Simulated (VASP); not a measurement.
Crystal: GeS.

```
Ge S
1.0
    10.48100    0.00000    0.00000
     0.00000    3.64600    0.00000
     0.00000    0.00000    4.29900
Ge S
4 4
Direct
  0.12210 0.25000 0.12770
  0.37790 0.75000 0.62770
  0.62210 0.25000 0.37230
  0.87790 0.75000 0.87230
  0.84950 0.25000 0.50230
  0.65050 0.75000 0.00230
  0.34950 0.25000 0.99770
  0.15050 0.75000 0.49770
```

| Quantity | Value |
| --- | --- |
| Program | VASP 6.6.1 |
| Task | relaxation of cell and atoms |
| Functional | PBEsol |
| Potentials or basis | VASP PAW PBE potentials, release 64 (Ge_d, S) |
| Cutoff | 500 eV |
| k mesh | 4 × 8 × 6 |
| Occupations | gaussian, width 0.02 eV |
| Spin | no spin polarisation |

At the start: pressure -1.0 GPa; volume 20.54 Å³/atom.

Problem. Where does the relaxation end?

Solution. Over 12 steps the energy falls by 5.3 meV/atom and the volume is 19.58 Å³/atom (-4.7 %); space group Pnma (No. 62, to 0.1 Å) before and after.

Step by step:
```csv
step,energy change (eV),largest force (eV/Å),pressure (GPa),volume (Å³)
1,0.0000,0.0846,-1.04,164.28
2,-0.0136,0.1757,0.05,161.13
3,-0.0140,0.1958,0.29,160.50
4,-0.0258,0.1187,0.19,159.34
5,-0.0309,0.1081,0.05,156.48
6,-0.0332,0.0779,0.11,157.50
7,-0.0389,0.0310,-0.15,157.47
8,-0.0398,0.0455,-0.28,157.44
9,-0.0417,0.0412,0.20,156.19
10,-0.0419,0.0339,0.09,156.50
11,-0.0422,0.0047,-0.06,156.70
12,-0.0422,0.0085,0.01,156.64
```

Final structure:
```
Ge S
1.0
    10.27401    0.00000    0.00000
     0.00000    3.65820    0.00000
     0.00000    0.00000    4.16767
Ge S
4 4
Cartesian
  1.2203 0.9146 0.5060
  3.9167 2.7437 2.5899
  6.3573 0.9146 1.5778
  9.0537 2.7437 3.6616
  8.7561 0.9146 2.0657
  6.6549 2.7437 4.1495
  3.6191 0.9146 0.0182
  1.5179 2.7437 2.1020
```

Caveat: the PAW data sets were made with another functional, which shifts forces and pressure a little.

The PBEsol cell relaxation behind this (8 atoms in its input) took 66 min of wall time on one MPI rank of virtual AMD Turin. The command was `mpirun -np 1 vasp_std > vasp.out`. The host was shared with other jobs, which can slow a run.
